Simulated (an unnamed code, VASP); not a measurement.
Two plane-wave programs on SnP4

```
CELL_PARAMETERS angstrom
-3.44844 3.44844 2.15683
3.44844 -3.44844 2.15683
3.44844 3.44844 -2.15683
ATOMIC_POSITIONS crystal
Sn 0.00000 0.00000 0.00000
P 0.40980 0.87007 0.27987
P 0.59020 0.12993 0.72013
P 0.12993 0.40980 0.53974
P 0.87007 0.59020 0.46026
```

Change from the starting cell: species swapped into the HoAu4 type (I4/m, No. 87).

Alike in both runs: functional PBE; k mesh 10 × 10 × 10; occupations gaussian, width 0.1 eV; no spin polarisation.

The unnamed code relaxed the structure, and its values are those at the end. VASP's run is a single point on that final structure, the one shown.

|  | VASP | unnamed code |
| --- | --- | --- |
| version | VASP 6.6.1 | unnamed code |
| potentials or method | VASP PAW PBE potentials, release 64 (Sn_d, P) | scalar-relativistic, plane waves, PAW |
| plane-wave cutoff (eV) | 520 | 420 |
| valence electrons in the cell | 34 | 34 |

VASP gave:

| Item | Value |
| --- | --- |
| gap on the k mesh at the Fermi level (eV) | none |
| pressure (GPa) | -0.2 |
| rms of the force components (eV/Å) | 0.028 |

Problem. Estimate the unnamed code's values.

Solution. gap on the k mesh at the Fermi level (eV): none; pressure (GPa): 0.0; rms of the force components (eV/Å): 0.001.

A gap of «none» marks a metal or a gap that the smearing closes.

Run times:

|  | unnamed code | VASP |
| --- | --- | --- |
| wall time | 5.1 min | not given |
| run on | 1 thread | 1 core |
| processor | Intel Xeon at 2.5 GHz (Skylake/Cascade Lake) | virtual AMD Turin |
| launch command | `dft run input.yaml --threads 1 --pin off --max-ram 2560MiB --backend cpu --events-out ev --progress --plain --runs-dir out` | `mpirun -np 1 vasp_std > vasp.out` |

Each run was timed once on a host shared with other jobs, which can slow it. The unnamed code's time covers its whole relaxation, of 6 steps. The unnamed code was a development build. These times show the scale of the cost.
